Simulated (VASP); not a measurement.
# KIr4 (Pm-3m) in VASP: single point with PBE

Aim: the single point of KIr4 with PBE.

Program: VASP 6.6.1. These are calculated values, not measurements. Logs are shortened: lines on timing, memory, paths and dates and some standing lists are left out, and cuts for length are marked.

### 1 The cell of the first run

It takes space group Pm-3m (No. 221, cubic). The conventional cell has a = 5.772 Å, b = 5.772 Å, c = 5.772 Å, α = 90.00°, β = 90.00°, γ = 90.00°. Within 3.2 Å of K (site symmetry m-3m) lie 8 Ir at 2.44 Å. K (site symmetry m-3m) has 8 Ir at 2.55 Å within 3.4 Å. Within 3.2 Å of Ir (site symmetry 3m) lie 2 K at 2.44 to 2.55 Å and 6 Ir at 2.82 to 2.95 Å.

The cell was generated, and may not be a known phase.

### 2 Single point, PBE

INCAR reads:

```
ALGO = Normal
EDIFF = 1E-6
ENCUT = 500
GGA = PE
GGA_COMPAT = False
ISIF = 2
ISMEAR = 0
LASPH = True
LCHARG = True
LELF = True
LREAL = False
LVHAR = True
LWAVE = False
NBANDS = 56
NELM = 120
PREC = Accurate
SIGMA = 0.2
```

KPOINTS reads:

```
k-points
0
Gamma
  3 3 3
```

POSCAR reads:

```
KIr4
1.0
    5.7722449921      0.0000000000      0.0000000000
    0.0000000000      5.7722449921      0.0000000000
    0.0000000000      0.0000000000      5.7722449921
K Ir
2 8
Direct
    0.0000000000      0.0000000000      0.0000000000
    0.5000000000      0.5000000000      0.5000000000
    0.2444892751      0.2444892751      0.2444892751
    0.7555107249      0.7555107249      0.2444892751
    0.7555107249      0.2444892751      0.7555107249
    0.2444892751      0.7555107249      0.7555107249
    0.2444892751      0.2444892751      0.7555107249
    0.7555107249      0.7555107249      0.7555107249
    0.2444892751      0.7555107249      0.2444892751
    0.7555107249      0.2444892751      0.2444892751
```

Potentials or basis: VASP PAW PBE potentials, release 64 (K_sv, Ir).

Started as:

```console
cat potpaw_PBE.64/K_sv/POTCAR potpaw_PBE.64/Ir/POTCAR > POTCAR
mpirun -np 1 vasp_std > vasp.out
```

OUTCAR:

```text
EDIFF = 1E-6
   ENCUT = 500
   GGA = PE
   ISIF = 2
   ISMEAR = 0
   LASPH = True
   LREAL = False
   NELM = 120
   PREC = Accurate

 ion  position               nearest neighbor table
   1  0.000  0.000  0.000-   3 2.44   4 2.44   5 2.44   6 2.44   7 2.44   8 2.44   9 2.44  10 2.44

   2  0.500  0.500  0.500-   3 2.55   4 2.55   5 2.55   6 2.55   7 2.55   8 2.55   9 2.55  10 2.55

   3  0.244  0.244  0.244-   1 2.44   2 2.55   7 2.82   9 2.82  10 2.82   7 2.95  10 2.95   9 2.95
[... 11 lines left out ...]
   9  0.244  0.756  0.244-   1 2.44   2 2.55   3 2.82   4 2.82   6 2.82   6 2.95   4 2.95   3 2.95

  10  0.756  0.244  0.244-   1 2.44   2 2.55   3 2.82   4 2.82   5 2.82   5 2.95   4 2.95   3 2.95

  LATTYP: Found a simple cubic cell.
 ALAT       =     5.7722449921

  Lattice vectors:

 A1 = (   5.7722449921,   0.0000000000,   0.0000000000)
 A2 = (   0.0000000000,   5.7722449921,   0.0000000000)
 A3 = (   0.0000000000,   0.0000000000,   5.7722449921)

Analysis of symmetry for initial positions (statically):
=====================================================================
 Subroutine PRICEL returns:
 Original cell was already a primitive cell.

 Routine SETGRP: Setting up the symmetry group for a
 simple cubic supercell.

 Subroutine GETGRP returns: Found 48 space group operations
 (whereof 48 operations were pure point group operations)
 out of a pool of 48 trial point group operations.

The static configuration has the point symmetry O_h .

Analysis of symmetry for dynamics (positions and initial velocities):
=====================================================================
 Subroutine PRICEL returns:
 Original cell was already a primitive cell.

 Routine SETGRP: Setting up the symmetry group for a
 simple cubic supercell.

 Subroutine GETGRP returns: Found 48 space group operations
 (whereof 48 operations were pure point group operations)
 out of a pool of 48 trial point group operations.

The dynamic configuration has the point symmetry O_h .

 Subroutine INISYM returns: Found 48 space group operations
 (whereof 48 operations are pure point group operations),
 and found     1 'primitive' translations

----------------------------------------------------------------------------------------
[... 93 lines left out ...]
   NFREE  =      0    steps in history (QN), initial steepest desc. (CG)
   ISIF   =      2    stress and relaxation
   ISYM   =      2    0-nonsym 1-usesym 2-fastsym
   POTIM  = 0.5000    time-step for ionic-motion
   TEBEG  =    0.0;   TEEND  =   0.0 temperature during run
   PSTRESS=    0.0 pullay stress
   NELECT =      90.0000    total number of electrons
   NUPDOWN=      -1.0000    fix difference up-down
   EMIN   =  10.00;   EMAX   =-10.00  energy-range for DOS
   EFERMI =   0.00;   METHOD = LEGACY
   ISMEAR =     0;   SIGMA  =   0.20  broadening in eV -4-tet -1-fermi 0-gaus
   EFERMI_NEDOS =   21; number of points for ismear=-14 and -15
   IALGO  =     38    algorithm
   IMIX   =      4    mixing-type and parameters
     AMIX     =   0.40;   BMIX     =  1.00
     AMIX_MAG =   1.60;   BMIX_MAG =  1.00
  volume/ion in A,a.u.               =      19.23       129.79
  Fermi-wavevector in a.u.,A,eV,Ry     =   1.270996  2.401835 21.979277  1.615431
  Thomas-Fermi vector in A             =   2.403953
   LORBIT       =      0    0 simple, 1 ext, 2 COOP (PROOUT), +10 PAW based schemes
   GGA     = PE    functional components
   LHFCALC =     F    Hartree Fock is set to
   AEXX    =    0.0000 exact exchange contribution
   IVDW    =     0    specifies the selected vdW correction
   LEPSILON=     F    determine dielectric tensor
   LRPA    =     F    only Hartree local field effects (RPA)
 non-spin polarized calculation
 Gauss-broadening in eV      SIGMA  =   0.20
  energy-cutoff  :      500.00
  volume of cell :      192.32
 maximum number of plane-waves:      4945
 NGX is ok and might be reduce to    42

 number of electron      90.0000020 magnetization

 Free energy of the ion-electron system (eV)
  ---------------------------------------------------
  ext. energy  EPLUGINS =         0.00000000
  ---------------------------------------------------
  free energy    TOTEN  =       -45.33946838 eV

  energy without entropy =      -44.93938256  energy(sigma->0) =      -45.13942547

 E-fermi :   4.6677     XC(G=0): -11.6182

 val. band max:        4.6040835284   @ k =   0.3333   0.3333   0.3333
 cond. band min:       4.6898960382   @ k =   0.3333   0.0000   0.0000
 fundamental gap:      0.0858125098
 Fermi energy:         4.6677469908

 k-point     1 :       0.0000    0.0000    0.0000
  band No.  band energies     occupation
      1     -25.1340      2.00000
      2     -24.6295      2.00000
      3      -9.6313      2.00000
      4      -9.6313      2.00000
      5      -9.6313      2.00000
      6      -8.6588      2.00000
[... 225 lines left out ...]
     55       5.8883      0.00000
     56       6.2262      0.00000

------------------------ aborting loop because EDIFF is reached ----------------------------------------

  FORCE on cell =-STRESS in cart. coord.  units (eV):
  Direction    XX          YY          ZZ          XY          YZ          ZX
  --------------------------------------------------------------------------------------
  -------------------------------------------------------------------------------------
  Total        1.3560043      1.3560043      1.3560043      0.0000000      0.0000000      0.0000000
  in kB       11.2963302     11.2963302     11.2963302      0.0000000      0.0000000      0.0000000
  external PRESSURE =      11.2963302 kB  Pullay stress =       0.0000000 kB

 VOLUME and BASIS-vectors are now :
 -----------------------------------------------------------------------------
  energy-cutoff  :      500.00
  volume of cell :      192.32
      direct lattice vectors                 reciprocal lattice vectors
     5.772244992  0.000000000  0.000000000     0.173242820  0.000000000  0.000000000
     0.000000000  5.772244992  0.000000000     0.000000000  0.173242820  0.000000000
     0.000000000  0.000000000  5.772244992     0.000000000  0.000000000  0.173242820

 POSITION                                       TOTAL-FORCE (eV/Angst)
 -----------------------------------------------------------------------------------
      0.00000      0.00000      0.00000         0.000000      0.000000      0.000000
      2.88612      2.88612      2.88612         0.000000      0.000000      0.000000
      1.41125      1.41125      1.41125         0.052496      0.052496      0.052496
      4.36099      4.36099      1.41125        -0.052496     -0.052496      0.052496
      4.36099      1.41125      4.36099        -0.052496      0.052496     -0.052496
      1.41125      4.36099      4.36099         0.052496     -0.052496     -0.052496
      1.41125      1.41125      4.36099         0.052496      0.052496     -0.052496
      4.36099      4.36099      4.36099        -0.052496     -0.052496     -0.052496
      1.41125      4.36099      1.41125         0.052496     -0.052496      0.052496
      4.36099      1.41125      1.41125        -0.052496      0.052496      0.052496
 -----------------------------------------------------------------------------------
    total drift:                                0.000000      0.000000     -0.000000

  FREE ENERGIE OF THE ION-ELECTRON SYSTEM (eV)
  ---------------------------------------------------
  free  energy   TOTEN  =       -45.3394683788 eV

  energy  without entropy=      -44.9393825558  energy(sigma->0) =      -45.13942547
```

stdout:

```text
POSCAR found type information on POSCAR K Ir
 POSCAR found :  2 types and      10 ions
 scaLAPACK will be used
 LDA part: xc-table for (Slater+PW92), standard interpolation
 POSCAR, INCAR and KPOINTS ok, starting setup
 FFT: planning ... GRIDC
 FFT: planning ... GRID_SOFT
 FFT: planning ... GRID
 WAVECAR not read
 entering main loop
```

Run time: 59 s. Hardware: 1 thread of Intel Xeon (Emerald Rapids), shared host; peak memory 0.26 GiB.

What came out:

* Free energy: -45.3395 eV
* Pressure: 1.1 GPa
* Largest force: 0.091 eV/Å
* Band gap on the k mesh: zero (bands 45 and 46 overlap by 0.97 eV)

Forces in eV/Å, atoms in the order of the input:
```
K    0.000  0.000  0.000
K    0.000  0.000  0.000
Ir   0.052  0.052  0.052
Ir  -0.052 -0.052  0.052
Ir  -0.052  0.052 -0.052
Ir   0.052 -0.052 -0.052
Ir   0.052  0.052 -0.052
Ir  -0.052 -0.052 -0.052
Ir   0.052 -0.052  0.052
Ir  -0.052  0.052  0.052
```

Levels at points of the mesh, in eV from the Fermi level:
```
           k point  band 40  band 41  band 42  band 43  band 44  band 45  band 46  band 47
(0.00, 0.00, 0.00)    -0.17     0.23     0.43     0.43     0.43     0.74     0.74     1.73
```

Caveat: the k points lie up to 0.36 Å⁻¹ apart, too coarse for converged energies and pressures of a metal; spin-orbit coupling is left out, which moves the levels of the heavy elements.

The gap in the log of VASP goes by the Fermi energy; the results here count the filled bands.